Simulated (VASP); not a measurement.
# SiC (P6_3mc) in VASP: notebook

Runs on SiC. Level: r2SCAN. Tasks: single point.

Program: VASP 6.6.1. These are calculated values, not measurements. Logs are shortened: lines on timing, memory, paths and dates and some standing lists are left out, and cuts for length are marked.

### Step 1. The cell of the first run

It takes space group P6_3mc (No. 186, hexagonal). Conventional cell: a = 3.077 Å, b = 3.077 Å, c = 15.098 Å, α = 90.00°, β = 90.00°, γ = 120.00°. Si (site symmetry 3m) has 4 C at 1.88 to 1.89 Å within 2.5 Å. Within 2.5 Å of Si (site symmetry 3m) lie 4 C at 1.88 to 1.89 Å. Within 2.5 Å of Si (site symmetry 3m) lie 4 C at 1.89 Å. C (site symmetry 3m) has 4 Si at 1.88 to 1.89 Å within 2.5 Å. C (site symmetry 3m) has 4 Si at 1.88 to 1.89 Å within 2.5 Å. Within 2.5 Å of C (site symmetry 3m) lie 4 Si at 1.89 Å.

### Step 2. Single point, r2SCAN

Input file POSCAR:

```
SiC
1.0
    3.0766210102      0.0000000000      0.0000000000
   -1.5383105051      2.6644319527      0.0000000000
    0.0000000000      0.0000000000     15.0980843200
Si C
6 6
Direct
    0.3333333300      0.6666666700      0.8329861500
    0.6666666700      0.3333333300      0.3329861500
    0.6666666700      0.3333333300      0.6665006000
    0.3333333300      0.6666666700      0.1665006000
    0.0000000000      0.0000000000      0.4997294200
    0.0000000000      0.0000000000      0.9997294200
    0.0000000000      0.0000000000      0.8743664100
    0.0000000000      0.0000000000      0.3743664100
    0.3333333300      0.6666666700      0.7079967800
    0.6666666700      0.3333333300      0.2079967800
    0.6666666700      0.3333333300      0.5415216400
    0.3333333300      0.6666666700      0.0415216400
```

Input file INCAR.step1:

```
SYSTEM = SiC
  ALGO = Normal
  EDIFF = 1E-5
  ENCUT = 660
  GGA = PE
  GGA_COMPAT = .FALSE.
  ISMEAR = 0
  LASPH = .TRUE.
  LCHARG = .FALSE.
  LREAL = .FALSE.
  LWAVE = .TRUE.
  NBANDS = 36
  NELM = 120
  PREC = Accurate
  SIGMA = 0.1
```

Input file INCAR.step2:

```
SYSTEM = SiC
  ALGO = Normal
  EDIFF = 1E-6
  ENCUT = 660
  GGA_COMPAT = .FALSE.
  ISIF = 2
  ISMEAR = 0
  ISTART = 1
  LASPH = .TRUE.
  LCHARG = .FALSE.
  LMIXTAU = .TRUE.
  LREAL = .FALSE.
  LWAVE = .FALSE.
  METAGGA = R2SCAN
  NBANDS = 36
  NELM = 120
  PREC = Accurate
  SIGMA = 0.1
```

Input file KPOINTS:

```
k-points
0
G
  6 6 2
  0 0 0
```

Potentials or basis: VASP PAW PBE potentials, release 64 (Si, C).

Run with:

```sh
$ cat potpaw_PBE.64/Si/POTCAR potpaw_PBE.64/C/POTCAR > POTCAR
$ cp INCAR.step1 INCAR
$ mpirun -np 1 vasp_std > vasp.out
$ cp INCAR.step2 INCAR
$ mpirun -np 1 vasp_std > vasp.out
```

OUTCAR:

```text
SYSTEM = SiC
   EDIFF = 1E-6
   ENCUT = 660
   ISIF = 2
   ISMEAR = 0
   ISTART = 1
   LASPH = .TRUE.
   LREAL = .FALSE.
   METAGGA = R2SCAN
   NELM = 120
   PREC = Accurate

 ion  position               nearest neighbor table
   1  0.333  0.667  0.833-   7 1.88   7 1.88   7 1.88   9 1.89   3 3.08   3 3.08   3 3.08   6 3.08
                             6 3.08   6 3.08
   2  0.667  0.333  0.333-   8 1.88   8 1.88   8 1.88  10 1.89   4 3.08   4 3.08   4 3.08   5 3.08
                             5 3.08   5 3.08
   3  0.667  0.333  0.667-   9 1.88   9 1.88   9 1.88  11 1.89   1 3.08   1 3.08   1 3.08   5 3.08
                             5 3.08   5 3.08
   4  0.333  0.667  0.167-  10 1.88  10 1.88  10 1.88  12 1.89   2 3.08   2 3.08   2 3.08   6 3.08
                             6 3.08   6 3.08
   5  0.000  0.000  0.500-  11 1.89  11 1.89  11 1.89   8 1.89   2 3.08   2 3.08   2 3.08   3 3.08
                             3 3.08   3 3.08
   6  0.000  0.000  1.000-  12 1.89  12 1.89  12 1.89   7 1.89   1 3.08   1 3.08   1 3.08   4 3.08
                             4 3.08   4 3.08
   7  0.000  0.000  0.874-   1 1.88   1 1.88   1 1.88   6 1.89
   8  0.000  0.000  0.374-   2 1.88   2 1.88   2 1.88   5 1.89
   9  0.333  0.667  0.708-   3 1.88   3 1.88   3 1.88   1 1.89
  10  0.667  0.333  0.208-   4 1.88   4 1.88   4 1.88   2 1.89
  11  0.667  0.333  0.542-   5 1.89   5 1.89   5 1.89   3 1.89
  12  0.333  0.667  0.042-   6 1.89   6 1.89   6 1.89   4 1.89

  LATTYP: Found a hexagonal cell.
 ALAT       =     3.0766210102
 C/A-ratio  =     4.9073591677

  Lattice vectors:

 A1 = (   3.0766210102,   0.0000000000,   0.0000000000)
 A2 = (  -1.5383105051,   2.6644319527,   0.0000000000)
 A3 = (   0.0000000000,   0.0000000000,  15.0980843200)

Analysis of symmetry for initial positions (statically):
=====================================================================
 Subroutine PRICEL returns:
 Original cell was already a primitive cell.

 Routine SETGRP: Setting up the symmetry group for a
 hexagonal supercell.

 Subroutine GETGRP returns: Found 12 space group operations
 (whereof  6 operations were pure point group operations)
 out of a pool of 24 trial point group operations.

The static configuration has the point symmetry C_3v.
 The point group associated with its full space group is C_6v.

Analysis of symmetry for dynamics (positions and initial velocities):
=====================================================================
 Subroutine PRICEL returns:
 Original cell was already a primitive cell.

 Routine SETGRP: Setting up the symmetry group for a
 hexagonal supercell.

 Subroutine GETGRP returns: Found 12 space group operations
 (whereof  6 operations were pure point group operations)
 out of a pool of 24 trial point group operations.

The dynamic configuration has the point symmetry C_3v.
 The point group associated with its full space group is C_6v.

 Subroutine INISYM returns: Found 12 space group operations
 (whereof  6 operations are pure point group operations),
 and found     1 'primitive' translations

----------------------------------------------------------------------------------------

                                     Primitive cell

  volume of cell :     123.7658

  direct lattice vectors                    reciprocal lattice vectors
     3.076621010  0.000000000  0.000000000     0.325031909  0.187657260  0.000000000
    -1.538310505  2.664431953  0.000000000     0.000000000  0.375314520  0.000000000
     0.000000000  0.000000000 15.098084320     0.000000000  0.000000000  0.066233568

  length of vectors
     3.076621010  3.076621010 15.098084320     0.375314520  0.375314520  0.066233568

  position of ions in fractional coordinates (direct lattice)
     0.333333330  0.666666670  0.832986150
     0.666666670  0.333333330  0.332986150
     0.666666670  0.333333330  0.666500600
     0.333333330  0.666666670  0.166500600
     0.000000000  0.000000000  0.499729420
     0.000000000  0.000000000  0.999729420
     0.000000000  0.000000000  0.874366410
     0.000000000  0.000000000  0.374366410
     0.333333330  0.666666670  0.707996780
     0.666666670  0.333333330  0.207996780
     0.666666670  0.333333330  0.541521640
     0.333333330  0.666666670  0.041521640
[... 28 lines left out ...]
     0.000000000  0.062552420  0.000000000     0.000000000  0.166666667  0.000000000
     0.000000000  0.000000000  0.033116784     0.000000000  0.000000000  0.500000000

  Length of vectors
     0.062552420  0.062552420  0.033116784

  Shift w.r.t. Gamma in fractional coordinates (k-lattice)
     0.000000000  0.000000000  0.000000000

 Subroutine IBZKPT returns following result:
 ===========================================

 Found     14 irreducible k-points:

 Following reciprocal coordinates:
            Coordinates               Weight
  0.000000  0.000000  0.000000      1.000000
  0.166667  0.000000  0.000000      6.000000
  0.333333  0.000000  0.000000      6.000000
  0.500000  0.000000  0.000000      3.000000
  0.166667  0.166667  0.000000      6.000000
  0.333333  0.166667  0.000000     12.000000
  0.333333  0.333333  0.000000      2.000000
  0.000000  0.000000  0.500000      1.000000
  0.166667  0.000000  0.500000      6.000000
  0.333333  0.000000  0.500000      6.000000
  0.500000  0.000000  0.500000      3.000000
  0.166667  0.166667  0.500000      6.000000
  0.333333  0.166667  0.500000     12.000000
  0.333333  0.333333  0.500000      2.000000
   k-points           NKPTS =     14   k-points in BZ     NKDIM =     14   number of bands    NBANDS=     36
   number of dos      NEDOS =    301   number of ions     NIONS =     12
   total plane-waves  NPLWV = 100352
   dimension x,y,z NGX =    28 NGY =   28 NGZ =  128
   dimension x,y,z NGXF=    56 NGYF=   56 NGZF=  256
   ions per type =               6   6
   NGX,Y,Z   is equivalent  to a cutoff of  15.13, 15.13, 14.09 a.u.
   NGXF,Y,Z  is equivalent  to a cutoff of  30.26, 30.26, 28.19 a.u.
 SYSTEM =  SiC
   PREC   = accura    normal or accurate (medium, high low for compatibility)
   ISTART =      1    job   : 0-new  1-cont  2-samecut
   ICHARG =      0    charge: 1-file 2-atom 10-const
   ISPIN  =      1    spin polarized calculation?
   LNONCOLLINEAR =      F non collinear calculations
   LSORBIT =      F    spin-orbit coupling
   LASPH  =      T    aspherical Exc in radial PAW
   ENCUT  =  660.0 eV  48.51 Ry    6.96 a.u.   6.44  6.44 31.63*2*pi/ulx,y,z
   NELM   =    120;   NELMIN=  2; NELMDL=  0     # of ELM steps
   EDIFF  = 0.1E-05   stopping-criterion for ELM
   LREAL  =      F    real-space projection
   EDIFFG = 0.1E-04   stopping-criterion for IOM
   NSW    =      0    number of steps for IOM
   IBRION =     -1    ionic relax: 0-MD 1-quasi-New 2-CG
   NFREE  =      0    steps in history (QN), initial steepest desc. (CG)
   ISIF   =      2    stress and relaxation
   ISYM   =      2    0-nonsym 1-usesym 2-fastsym
   POTIM  = 0.5000    time-step for ionic-motion
   TEBEG  =    0.0;   TEEND  =   0.0 temperature during run
   PSTRESS=    0.0 pullay stress
   NELECT =      48.0000    total number of electrons
   NUPDOWN=      -1.0000    fix difference up-down
   EMIN   =  10.00;   EMAX   =-10.00  energy-range for DOS
   EFERMI =   0.00;   METHOD = LEGACY
   ISMEAR =     0;   SIGMA  =   0.10  broadening in eV -4-tet -1-fermi 0-gaus
   EFERMI_NEDOS =   21; number of points for ismear=-14 and -15
   IALGO  =     38    algorithm
   IMIX   =      4    mixing-type and parameters
     AMIX     =   0.40;   BMIX     =  1.00
     AMIX_MAG =   1.60;   BMIX_MAG =  1.00
  volume/ion in A,a.u.               =      10.31        69.60
  Fermi-wavevector in a.u.,A,eV,Ry     =   1.193865  2.256077 19.392557  1.425313
  Thomas-Fermi vector in A             =   2.329869
   LORBIT       =      0    0 simple, 1 ext, 2 COOP (PROOUT), +10 PAW based schemes
   METAGGA = R2SCAN    functional components
   LHFCALC =     F    Hartree Fock is set to
   AEXX    =    0.0000 exact exchange contribution
   IVDW    =     0    specifies the selected vdW correction
   LEPSILON=     F    determine dielectric tensor
   LRPA    =     F    only Hartree local field effects (RPA)
 non-spin polarized calculation
 Gauss-broadening in eV      SIGMA  =   0.10
  energy-cutoff  :      660.00
  volume of cell :      123.77
 maximum number of plane-waves:      4827
 NGX is ok and might be reduce to    28

 number of electron      48.0000000 magnetization

 Free energy of the ion-electron system (eV)
  ---------------------------------------------------
  ext. energy  EPLUGINS =         0.00000000
  ---------------------------------------------------
  free energy    TOTEN  =      -115.96234885 eV

  energy without entropy =     -115.96234885  energy(sigma->0) =     -115.96234885

 E-fermi :   8.5393     XC(G=0): -11.9448

 val. band max:        8.0663312459   @ k =   0.0000   0.0000   0.0000
 cond. band min:      10.4646202661   @ k =   0.5000   0.0000   0.0000
 fundamental gap:      2.3982890202
 Fermi energy:         8.5393459309

 k-point     1 :       0.0000    0.0000    0.0000
  band No.  band energies     occupation
      1      -8.1928      2.00000
      2      -7.6517      2.00000
      3      -7.6144      2.00000
      4      -6.0747      2.00000
      5      -6.0428      2.00000
      6      -4.5558      2.00000
[... 535 lines left out ...]
     35      18.1270      0.00000
     36      18.1270      0.00000

------------------------ aborting loop because EDIFF is reached ----------------------------------------

  FORCE on cell =-STRESS in cart. coord.  units (eV):
  Direction    XX          YY          ZZ          XY          YZ          ZX
  --------------------------------------------------------------------------------------
  -------------------------------------------------------------------------------------
  Total        0.0465817      0.0465817     -0.0756935      0.0000000     -0.0000000      0.0000000
  in kB        0.6030108      0.6030108     -0.9798710      0.0000000     -0.0000000      0.0000000
  external PRESSURE =       0.0753836 kB  Pullay stress =       0.0000000 kB

 VOLUME and BASIS-vectors are now :
 -----------------------------------------------------------------------------
  energy-cutoff  :      660.00
  volume of cell :      123.77
      direct lattice vectors                 reciprocal lattice vectors
     3.076621010  0.000000000  0.000000000     0.325031909  0.187657260  0.000000000
    -1.538310505  2.664431953  0.000000000     0.000000000  0.375314520  0.000000000
     0.000000000  0.000000000 15.098084320     0.000000000  0.000000000  0.066233568

 POSITION                                       TOTAL-FORCE (eV/Angst)
 -----------------------------------------------------------------------------------
     -0.00000      1.77629     12.57650        -0.000000      0.000000      0.004554
      1.53831      0.88814      5.02745         0.000000     -0.000000      0.004554
      1.53831      0.88814     10.06288         0.000000      0.000000      0.003701
     -0.00000      1.77629      2.51384         0.000000     -0.000000      0.003701
      0.00000      0.00000      7.54496         0.000000     -0.000000     -0.000400
      0.00000      0.00000     15.09400        -0.000000      0.000000     -0.000400
      0.00000      0.00000     13.20126         0.000000     -0.000000     -0.003787
      0.00000      0.00000      5.65222         0.000000     -0.000000     -0.003787
     -0.00000      1.77629     10.68940        -0.000000      0.000000     -0.004758
      1.53831      0.88814      3.14035         0.000000     -0.000000     -0.004758
      1.53831      0.88814      8.17594         0.000000     -0.000000      0.000690
     -0.00000      1.77629      0.62690        -0.000000     -0.000000      0.000690
 -----------------------------------------------------------------------------------
    total drift:                                0.000000      0.000000     -0.000199

  FREE ENERGIE OF THE ION-ELECTRON SYSTEM (eV)
  ---------------------------------------------------
  free  energy   TOTEN  =      -115.9623488537 eV

  energy  without entropy=     -115.9623488537  energy(sigma->0) =     -115.96234885
```

Wall time 7.9 min (1 thread of Oxide Virtual Turin-like, shared host); peak memory 0.33 GiB.

What came out:

* Free energy: -115.9623 eV
* Pressure: 0.0 GPa
* Largest force: 0.005 eV/Å
* Band gap on the k mesh: 2.40 eV (least direct gap 3.56 eV)

Forces on the atoms (eV/Å):
```
Si   0.000  0.000  0.005
Si   0.000  0.000  0.005
Si   0.000  0.000  0.004
Si   0.000  0.000  0.004
Si   0.000  0.000  0.000
Si   0.000  0.000  0.000
C    0.000  0.000 -0.004
C    0.000  0.000 -0.004
C    0.000  0.000 -0.005
C    0.000  0.000 -0.005
C    0.000  0.000  0.001
C    0.000  0.000  0.001
```

Levels at points of the mesh, in eV from the valence-band top:
| k point | band 20 | band 21 | band 22 | band 23 | band 24 | band 25 | band 26 | band 27 | band 28 | band 29 |
| --- | --- | --- | --- | --- | --- | --- | --- | --- | --- | --- |
| (0.00, 0.00, 0.00) | -0.32 | -0.32 | -0.04 | 0.00 | 0.00 | 5.77 | 5.95 | 6.36 | 6.88 | 6.94 |
| (0.50, 0.00, 0.00) | -2.34 | -1.90 | -1.87 | -1.72 | -1.16 | 2.40 | 2.62 | 3.68 | 4.35 | 5.11 |
| (0.00, 0.00, 0.50) | -0.67 | -0.10 | -0.10 | -0.10 | -0.10 | 5.84 | 5.84 | 6.60 | 6.60 | 7.31 |
| (0.50, 0.00, 0.50) | -2.47 | -1.79 | -1.79 | -1.37 | -1.37 | 2.46 | 2.46 | 3.89 | 3.89 | 5.36 |

Caveat: the PAW data sets were made with another functional, which shifts forces and pressure a little. A k mesh can miss the band edges.

(Continued in part 2 of 2.)
